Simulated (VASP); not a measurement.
Write the native input for VASP 6.6.1 that does the following.

* Task: single point
* Functional: r2SCAN
* Potentials or basis: VASP PAW PBE potentials, release 64 (Fe)
* Cutoff: 520 eV
* k mesh: 22 × 22 × 22
* Occupations: gaussian, width 0.05 eV
* Spin: collinear spin, ferromagnetic start
* Starting moments: [3.1] μB
* Dipole correction: no
* Further INCAR settings: ALGO = Normal; EDIFF = 1e-06; NBANDS = 14

The system is Fe.

```xyz
1
Lattice="-1.4245 1.4245 1.4245 1.4245 -1.4245 1.4245 1.4245 1.4245 -1.4245" Properties=species:S:1:pos:R:3 pbc="T T T"
Fe    0.0000    0.0000    0.0000
```

One way to write it, as run:

POSCAR

```
Fe
1.0
   -1.4244927993      1.4244927993      1.4244927993
    1.4244927993     -1.4244927993      1.4244927993
    1.4244927993      1.4244927993     -1.4244927993
Fe
1
Direct
    0.0000000000      0.0000000000      0.0000000000
```

INCAR.step1

```
PREC = Accurate
ENCUT = 520
ISMEAR = 0
SIGMA = 0.05
LREAL = F
LASPH = T
NELM = 150
ISPIN = 2
MAGMOM = 3.1
LMAXMIX = 4
NBANDS = 14
GGA = PE
ALGO = Normal
EDIFF = 1E-4
LWAVE = T
LCHARG = F
```

INCAR.step2

```
PREC = Accurate
ENCUT = 520
EDIFF = 1E-6
ISMEAR = 0
SIGMA = 0.05
LREAL = F
LASPH = T
NELM = 150
ALGO = Normal
ISIF = 2
LWAVE = F
LCHARG = T
ISPIN = 2
MAGMOM = 3.1
LORBIT = 11
LMAXMIX = 4
METAGGA = R2SCAN
LMIXTAU = T
LELF = T
LVHAR = T
NBANDS = 14
ISTART = 1
```

KPOINTS

```
Automatic mesh
0
Gamma
  22 22 22
```

Potentials or basis: VASP PAW PBE potentials, release 64 (Fe).

The run is started by

```bash
$ cat potpaw_PBE.64/Fe/POTCAR > POTCAR
$ cp INCAR.step1 INCAR
$ mpirun -np 1 vasp_std > vasp.out
$ cp INCAR.step2 INCAR
$ mpirun -np 1 vasp_std > vasp.out
```

Results of the run:

```
Pressure                                              : 3.4 GPa
Net moment                                            : 2.64 μB per cell
Site moments                                          : Fe +2.71 μB
Valence electrons inside the program's atomic spheres : Fe 7.24
```

Caveat: the cell stands under pressure; the PAW data sets were made with another functional, which shifts forces and pressure a little.

It took 3.5 min on 1 thread of Intel(R) Xeon(R) Platinum 8559C (Emerald Rapids), on a shared host, peak memory 0.19 GiB.
